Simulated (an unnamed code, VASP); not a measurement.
Two plane-wave programs on MoS2

File POSCAR:

```
MoS2
1.0
    3.1690000000      0.0000000000      0.0000000000
   -1.5845000000      2.7444345046      0.0000000000
    0.0000000000      0.0000000000     12.3240000000
Mo S
2 4
Direct
    0.6666666667      0.3333333333      0.7500000000
    0.3333333333      0.6666666667      0.2500000000
    0.6666666667      0.3333333333      0.3770000000
    0.3333333333      0.6666666667      0.8770000000
    0.6666666667      0.3333333333      0.1230000000
    0.3333333333      0.6666666667      0.6230000000
```

The input INCAR.step1:

```
PREC = Accurate
ENCUT = 520
EDIFF = 1E-5
ISMEAR = -1
SIGMA = 0.05
LREAL = False
LASPH = True
NELM = 100
ALGO = Normal
ISIF = 2
LWAVE = True
NBANDS = 35
GGA = PE
KPAR = 4
```

INCAR.step2

```
PREC = Accurate
ENCUT = 520
EDIFF = 1E-7
ISMEAR = -1
SIGMA = 0.05
LREAL = False
LASPH = True
NELM = 100
ALGO = Normal
ISIF = 2
LWAVE = False
LCHARG = True
GGA = PE
LHFCALC = True
HFSCREEN = 0.2079
PRECFOCK = Fast
LVHAR = True
NBANDS = 35
ISTART = 1
KPAR = 4
```

KPOINTS

```
regular mesh
0
Gamma
  6 6 2
```

input

```
crystal:
  lattice:
    - [3.169, 0.0, 0.0]
    - [-1.5845, 2.7444345046, 0.0]
    - [0.0, 0.0, 12.324]
  atoms:
    - { symbol: Mo, position: [0.6666666667, 0.3333333333, 0.75] }
    - { symbol: Mo, position: [0.3333333333, 0.6666666667, 0.25] }
    - { symbol: S, position: [0.6666666667, 0.3333333333, 0.377] }
    - { symbol: S, position: [0.3333333333, 0.6666666667, 0.877] }
    - { symbol: S, position: [0.6666666667, 0.3333333333, 0.123] }
    - { symbol: S, position: [0.3333333333, 0.6666666667, 0.623] }
hamiltonian:
  xc: hse06
  pseudopotentials: { kind: paw }
kpoints:
  mp_grid: { grid: [6, 6, 2] }
  band_path:
    path:
      - [[0.0, 0.0, 0.0], [0.5, 0.0, 0.0], [0.3333333333, 0.3333333333, 0.0], [0.0, 0.0, 0.0], [0.0, 0.0, 0.5], [0.5, 0.0, 0.5], [0.3333333333, 0.3333333333, 0.5], [0.0, 0.0, 0.5]]
      - [[0.5, 0.0, 0.5], [0.5, 0.0, 0.0]]
      - [[0.3333333333, 0.3333333333, 0.0], [0.3333333333, 0.3333333333, 0.5]]
    npoints: 4
scf:
  occupations: { method: fermi_dirac, width: 0.05 }
  n_extra_bands: 15
output:
  forces: true
  stress: true
  eigenvalues: true
  fatbands: false
```

Alike in both runs: functional HSE06; k mesh 6 × 6 × 2; occupations fermi-dirac, width 0.05 eV; no spin polarisation.

|  | VASP | unnamed code |
| --- | --- | --- |
| version | VASP 6.6.1 | unnamed code |
| potentials or method | VASP PAW PBE potentials, release 64 (Mo_sv, S) | unnamed-code PAW |
| plane-wave cutoff (eV) | 520 | 420 |
| valence electrons in the cell | 52 | 52 |
| task | single point | band structure |

|  | VASP | unnamed code | unnamed code less VASP |
| --- | --- | --- | --- |
| gap on the k mesh at the Fermi level (eV) | 1.46 | 1.44 | -0.012 |
| least direct gap on the mesh (eV) | 2.12 | 2.12 | -0.002 |
| pressure (GPa) | -3.1 | -2.8 | +0.23 |
| traceless stress, the component that is largest in VASP (GPa) | 0.02 | 0.12 | +0.101 |
| rms of the force components (eV/Å) | 0.293 | 0.280 | -0.0128 |

Atom by atom the forces differ by 0.013 eV/Å (rms over components).

Run times:

|  | VASP | unnamed code |
| --- | --- | --- |
| wall time | not given | 67 s |
| run on | 4 cores (one MPI rank each) | 2 threads |
| processor | AMD EPYC 9R45 (Zen 5) | AMD EPYC 7R13 (Zen 3) |
| GPUs | none | 1 NVIDIA H100 GPU |
| launch command | `mpirun -np 4 vasp_std > vasp.out` | not recorded |

Each run was timed once on a shared host, so it is rough. A run may also have computed things that aren't shown. The unnamed code was a development build.
